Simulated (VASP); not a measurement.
# Fe (P6_3/mmc) in VASP: further runs, part 2 of 2

VASP 6.6.1. The steps go on from the part before.

### 4 Relaxation of cell and atoms, PBEsol

INCAR

```
ALGO = Normal
EDIFF = 1E-7
EDIFFG = -0.01
ENCUT = 600
GGA = PS
IBRION = 2
ISIF = 3
ISMEAR = 0
LASPH = T
LCHARG = F
LREAL = F
LWAVE = F
NELM = 80
NSW = 100
PREC = Accurate
SIGMA = 0.1
```

KPOINTS

```
k-points
0
Gamma
  21 21 12
```

POSCAR

```
Fe
1.0
    2.4341575853      0.0000000000      0.0000000000
   -1.2170787927      2.1080423057      0.0000000000
    0.0000000000      0.0000000000      3.8419344700
Fe
2
Direct
    0.3333333300      0.6666666700      0.2500000000
    0.6666666700      0.3333333300      0.7500000000
```

Potentials or basis: VASP PAW PBE potentials, release 64 (Fe).

Started as:

```console
$ cat potpaw_PBE.64/Fe/POTCAR > POTCAR
$ mpirun -np 1 vasp_std > vasp.out
```

OUTCAR:

```text
EDIFF = 1E-7
   EDIFFG = -0.01
   ENCUT = 600
   GGA = PS
   IBRION = 2
   ISIF = 3
   ISMEAR = 0
   LASPH = T
   LREAL = F
   NELM = 80
   NSW = 100
   PREC = Accurate

 ion  position               nearest neighbor table
   1  0.333  0.667  0.250-   2 2.38   2 2.38   2 2.38   2 2.38   2 2.38   2 2.38
   2  0.667  0.333  0.750-   1 2.38   1 2.38   1 2.38   1 2.38   1 2.38   1 2.38

  LATTYP: Found a hexagonal cell.
 ALAT       =     2.4341575853
 C/A-ratio  =     1.5783425417

  Lattice vectors:

 A1 = (   2.4341575853,   0.0000000000,   0.0000000000)
 A2 = (  -1.2170787927,   2.1080423057,   0.0000000000)
 A3 = (   0.0000000000,   0.0000000000,   3.8419344700)

Analysis of symmetry for initial positions (statically):
=====================================================================
 Subroutine PRICEL returns:
 Original cell was already a primitive cell.

 Routine SETGRP: Setting up the symmetry group for a
 hexagonal supercell.

 Subroutine GETGRP returns: Found 24 space group operations
 (whereof 12 operations were pure point group operations)
 out of a pool of 24 trial point group operations.

The static configuration has the point symmetry D_3d.
 The point group associated with its full space group is D_6h.

Analysis of symmetry for dynamics (positions and initial velocities):
=====================================================================
 Subroutine PRICEL returns:
 Original cell was already a primitive cell.

 Routine SETGRP: Setting up the symmetry group for a
 hexagonal supercell.

 Subroutine GETGRP returns: Found 24 space group operations
 (whereof 12 operations were pure point group operations)
 out of a pool of 24 trial point group operations.

The dynamic configuration has the point symmetry D_3d.
 The point group associated with its full space group is D_6h.

 Subroutine INISYM returns: Found 24 space group operations
 (whereof 12 operations are pure point group operations),
 and found     1 'primitive' translations

----------------------------------------------------------------------------------------

                                     Primitive cell

  volume of cell :      19.7141

  direct lattice vectors                    reciprocal lattice vectors
     2.434157585  0.000000000  0.000000000     0.410819746  0.237186891  0.000000000
    -1.217078793  2.108042306  0.000000000     0.000000000  0.474373781  0.000000000
     0.000000000  0.000000000  3.841934470     0.000000000  0.000000000  0.260285543

  length of vectors
     2.434157585  2.434157585  3.841934470     0.474373781  0.474373781  0.260285543

  position of ions in fractional coordinates (direct lattice)
     0.333333330  0.666666670  0.250000000
     0.666666670  0.333333330  0.750000000

  ion indices of the primitive-cell ions
   primitive index   ion index
                 1           1
                 2           2

----------------------------------------------------------------------------------------

 KPOINTS: k-points

Automatic generation of k-mesh.
 Grid dimensions read from file:
[... 55 lines left out ...]
 SYSTEM =  unknown system
   PREC   = accura    normal or accurate (medium, high low for compatibility)
   ISTART =      0    job   : 0-new  1-cont  2-samecut
   ICHARG =      2    charge: 1-file 2-atom 10-const
   ISPIN  =      1    spin polarized calculation?
   LNONCOLLINEAR =      F non collinear calculations
   LSORBIT =      F    spin-orbit coupling
   LASPH  =      T    aspherical Exc in radial PAW
   ENCUT  =  600.0 eV  44.10 Ry    6.64 a.u.   4.86  4.86  7.67*2*pi/ulx,y,z
   NELM   =     80;   NELMIN=  2; NELMDL= -5     # of ELM steps
   EDIFF  = 0.1E-06   stopping-criterion for ELM
   LREAL  =      F    real-space projection
   EDIFFG = -.1E-01   stopping-criterion for IOM
   NSW    =    100    number of steps for IOM
   IBRION =      2    ionic relax: 0-MD 1-quasi-New 2-CG
   NFREE  =      1    steps in history (QN), initial steepest desc. (CG)
   ISIF   =      3    stress and relaxation
   ISYM   =      2    0-nonsym 1-usesym 2-fastsym
   POTIM  = 0.5000    time-step for ionic-motion
   TEBEG  =    0.0;   TEEND  =   0.0 temperature during run
   PSTRESS=    0.0 pullay stress
   NELECT =      16.0000    total number of electrons
   NUPDOWN=      -1.0000    fix difference up-down
   EMIN   =  10.00;   EMAX   =-10.00  energy-range for DOS
   EFERMI =   0.00;   METHOD = LEGACY
   ISMEAR =     0;   SIGMA  =   0.10  broadening in eV -4-tet -1-fermi 0-gaus
   EFERMI_NEDOS =   21; number of points for ismear=-14 and -15
   IALGO  =     38    algorithm
   IMIX   =      4    mixing-type and parameters
     AMIX     =   0.40;   BMIX     =  1.00
     AMIX_MAG =   1.60;   BMIX_MAG =  1.00
  volume/ion in A,a.u.               =       9.86        66.52
  Fermi-wavevector in a.u.,A,eV,Ry     =   1.527058  2.885721 31.727505  2.331906
  Thomas-Fermi vector in A             =   2.635006
   LORBIT       =      0    0 simple, 1 ext, 2 COOP (PROOUT), +10 PAW based schemes
   GGA     = PS    functional components
   LHFCALC =     F    Hartree Fock is set to
   AEXX    =    0.0000 exact exchange contribution
   IVDW    =     0    specifies the selected vdW correction
   LEPSILON=     F    determine dielectric tensor
   LRPA    =     F    only Hartree local field effects (RPA)
 conjugate gradient relaxation of ions
 non-spin polarized calculation
 Gauss-broadening in eV      SIGMA  =   0.10
  energy-cutoff  :      600.00
  volume of cell :       19.71
 maximum number of plane-waves:       693
 NGX is ok and might be reduce to    20

--------------------------------------- Ionic step        1  -------------------------------------------

 number of electron      15.9999994 magnetization

 Free energy of the ion-electron system (eV)
  ---------------------------------------------------
  ext. energy  EPLUGINS =         0.00000000
  ---------------------------------------------------
  free energy    TOTEN  =       -17.87476927 eV

  energy without entropy =      -17.86147345  energy(sigma->0) =      -17.86812136

------------------------ aborting loop because EDIFF is reached ----------------------------------------

  FORCE on cell =-STRESS in cart. coord.  units (eV):
  Direction    XX          YY          ZZ          XY          YZ          ZX
  --------------------------------------------------------------------------------------
  -------------------------------------------------------------------------------------
  Total       -0.2605091     -0.2605091     -0.1862703      0.0000000     -0.0000000      0.0000000
  in kB      -21.1716901    -21.1716901    -15.1382699      0.0000000     -0.0000000      0.0000000
  external PRESSURE =     -19.1605500 kB  Pullay stress =       0.0000000 kB
[... 131 lines left out ...]
--------------------------------------- Ionic step        5  -------------------------------------------

 number of electron      15.9999995 magnetization

 Free energy of the ion-electron system (eV)
  ---------------------------------------------------
  ext. energy  EPLUGINS =         0.00000000
  ---------------------------------------------------
  free energy    TOTEN  =       -17.87552991 eV

  energy without entropy =      -17.86232743  energy(sigma->0) =      -17.86892867

 E-fermi :   7.1873     XC(G=0): -14.1839

 val. band max:        7.1855411810   @ k =   0.1429   0.1429   0.2500
 cond. band min:       7.1882240269   @ k =   0.0952   0.0952   0.3333
 fundamental gap:      0.0026828458
 Fermi energy:         7.1873103943

 k-point     1 :       0.0000    0.0000    0.0000
  band No.  band energies     occupation
      1      -1.9924      2.00000
      2       1.9932      2.00000
      3       5.4330      2.00000
      4       5.4330      2.00000
      5       5.5697      2.00000
      6       5.9304      2.00000
      7       5.9304      2.00000
      8       6.2955      2.00000
      9       6.2955      2.00000
     10       7.7178      0.00000
     11       7.9482      0.00000
     12       7.9482      0.00000
[... 331 lines left out ...]
 k-point    24 :       0.1905    0.0952    0.0000
  band No.  band energies     occupation
      1       0.2194      2.00000
      2       3.0564      2.00000
      3       4.0966      2.00000
      4       4.2139      2.00000
      5       5.4591      2.00000
      6       5.5390      2.00000
      7       6.1170      2.00000
      8       6.5279      2.00000
      9       6.7598      2.00000
     10       7.2105      0.74281
     11       8.1735      0.00000
     12      13.3772      0.00000

 [... further k-points ...]

------------------------ aborting loop because EDIFF is reached ----------------------------------------

  FORCE on cell =-STRESS in cart. coord.  units (eV):
  Direction    XX          YY          ZZ          XY          YZ          ZX
  --------------------------------------------------------------------------------------
  -------------------------------------------------------------------------------------
  Total        0.0008070      0.0008070     -0.0097332     -0.0000000      0.0000000      0.0000000
  in kB        0.0659748      0.0659748     -0.7957471     -0.0000000      0.0000000      0.0000000
  external PRESSURE =      -0.2212658 kB  Pullay stress =       0.0000000 kB
[... 17 lines left out ...]
  FREE ENERGIE OF THE ION-ELECTRON SYSTEM (eV)
  ---------------------------------------------------
  free  energy   TOTEN  =       -17.8755299114 eV

  energy  without entropy=      -17.8623274255  energy(sigma->0) =      -17.86892867

 reached required accuracy - stopping structural energy minimisation
```

OSZICAR:

```text
N       E                     dE             d eps       ncg     rms          rms(c)
DAV:   1     0.888396491007E+02    0.88840E+02   -0.81729E+03  8072   0.200E+03
DAV:   2    -0.175950264417E+02   -0.10643E+03   -0.97799E+02  8228   0.314E+02
DAV:   3    -0.213212050953E+02   -0.37262E+01   -0.33014E+01  8432   0.814E+01
[... 40 lines left out ...]
DAV:   2    -0.178755400852E+02    0.40683E-04   -0.30712E-05 11156   0.112E-01    0.203E-02
DAV:   3    -0.178755305384E+02    0.95468E-05   -0.97214E-06 10516   0.388E-02    0.318E-03
DAV:   4    -0.178755300925E+02    0.44592E-06   -0.72774E-07  8092   0.162E-02    0.134E-03
DAV:   5    -0.178755299231E+02    0.16937E-06   -0.77453E-08  4040   0.602E-03    0.470E-04
DAV:   6    -0.178755299114E+02    0.11715E-07   -0.29736E-08  4032   0.213E-03
   5 F= -.17875530E+02 E0= -.17868929E+02  d E =-.119032E-04
```

Wall time 2.7 min (1 thread of Intel Xeon 6975P-C, shared host); peak memory 0.22 GiB.

Results:

```yaml
Free_energy: -17.8755 eV
Relaxed_volume: 9.80 Å³/atom
Relaxed_cell: a = 2.428 Å, b = 2.428 Å, c = 3.838 Å, α = 90.00°, β = 90.00°, γ = 120.00°
Space_group_after_relaxing_to_0.05_Å: P6_3/mmc (No. 194)
Energy_gained_by_relaxing: 0.4 meV/atom
Ionic_steps: 5
Pressure_after_relaxing: 0.0 GPa
Band_gap_on_the_k_mesh: zero (band 8 reaches 8.15 eV, above the bottom of band 9 at 6.15 eV)
```

Step by step:
| step | energy change (eV) | largest force (eV/Å) | pressure (GPa) | volume (Å³) |
| --- | --- | --- | --- | --- |
| 1 | 0.0000 | 0.0000 | -1.92 | 19.71 |
| 2 | 0.0017 | 0.0000 | 3.66 | 19.38 |
| 3 | -0.0007 | 0.0000 | 0.03 | 19.59 |
| 4 | -0.0007 | 0.0000 | -0.01 | 19.60 |
| 5 | -0.0008 | 0.0000 | -0.02 | 19.60 |

Final structure:
```
Fe
1.0
     2.42802    0.00000    0.00000
    -1.21401    2.10273    0.00000
     0.00000    0.00000    3.83846
Fe
2
Cartesian
  0.0000 1.4018 0.9596
  1.2140 0.7009 2.8788
```

Levels at points of the mesh, in eV from the Fermi level:
```tsv
k point	band 6	band 7	band 8	band 9	band 10	band 11
(0.00, 0.00, 0.00)	-1.26	-1.26	-0.89	-0.89	0.53	0.76
(0.00, 0.00, 0.50)	-1.88	-1.88	-1.88	0.35	0.35	0.35
```

Caveat: the PAW data sets were made with another functional, which shifts forces and pressure a little; the run has no spin polarisation.

### 5 Single point, PBEsol, collinear spin, ferromagnetic start

This run uses another cell than the first one: it holds 4 atoms, not 2.

INCAR

```
SYSTEM = Fe
  ALGO = Normal
  EDIFF = 1E-6
  ENCUT = 520
  GGA = PS
  ISIF = 2
  ISMEAR = 0
  ISPIN = 2
  LASPH = .TRUE.
  LCHARG = .FALSE.
  LMAXMIX = 4
  LORBIT = 11
  LREAL = .FALSE.
  LWAVE = .FALSE.
  MAGMOM = 4 4 4 4
  NBANDS = 28
  NELM = 150
  PREC = Accurate
  SIGMA = 0.1
```

KPOINTS

```
k-points
0
G
  9 9 4
  0 0 0
```

POSCAR

```
Fe
1.0
    2.7785376220      0.0000000000      0.0000000000
   -1.3892688110      2.4062841661      0.0000000000
    0.0000000000      0.0000000000      7.5675618161
Fe
4
Direct
    0.0000000000      0.0000000000      0.2500000000
    0.0000000000      0.0000000000      0.7500000000
    0.3333333333      0.6666666667      0.7500000000
    0.6666666667      0.3333333333      0.2500000000
```

Started as:

```console
$ cat potpaw_PBE.64/Fe/POTCAR > POTCAR
$ mpirun -np 1 vasp_std > vasp.out
```

Wall time 2 min (1 thread of AMD EPYC 7R43 (Zen 3), shared host); peak memory 0.21 GiB.

Results (log left out):

```
Free energy            : -12.4764 eV
Pressure               : 139.7 GPa
Band gap on the k mesh : zero (filled and empty bands overlap)
Net moment             : 0.00 μB per cell
```

Stress tensor (GPa, compression positive):
```
212.00   0.00   0.00
  0.00 212.00   0.00
  0.00   0.00  -4.87
```

Levels at points of the mesh, in eV from the Fermi level:
Spin up:
| k point | band 12 | band 13 | band 14 | band 15 | band 16 | band 17 | band 18 | band 19 | band 20 | band 21 |
| --- | --- | --- | --- | --- | --- | --- | --- | --- | --- | --- |
| (0.00, 0.00, 0.00) | -3.41 | -2.54 | -2.00 | -2.00 | -2.00 | -2.00 | 1.15 | 1.15 | 1.17 | 1.17 |
| (0.00, 0.00, 0.50) | -3.79 | -2.00 | -2.00 | -2.00 | -2.00 | 0.34 | 0.34 | 1.16 | 1.16 | 1.16 |
Spin down:
```tsv
k point	band 12	band 13	band 14	band 15	band 16	band 17	band 18	band 19	band 20	band 21
(0.00, 0.00, 0.00)	-3.41	-2.55	-2.00	-2.00	-2.00	-2.00	1.15	1.15	1.17	1.17
(0.00, 0.00, 0.50)	-3.79	-2.00	-2.00	-2.00	-2.00	0.34	0.34	1.16	1.16	1.16
```

Caveat: the starting moments collapsed, and a magnetic state may lie lower; the PAW data sets were made with another functional, which shifts forces and pressure a little.
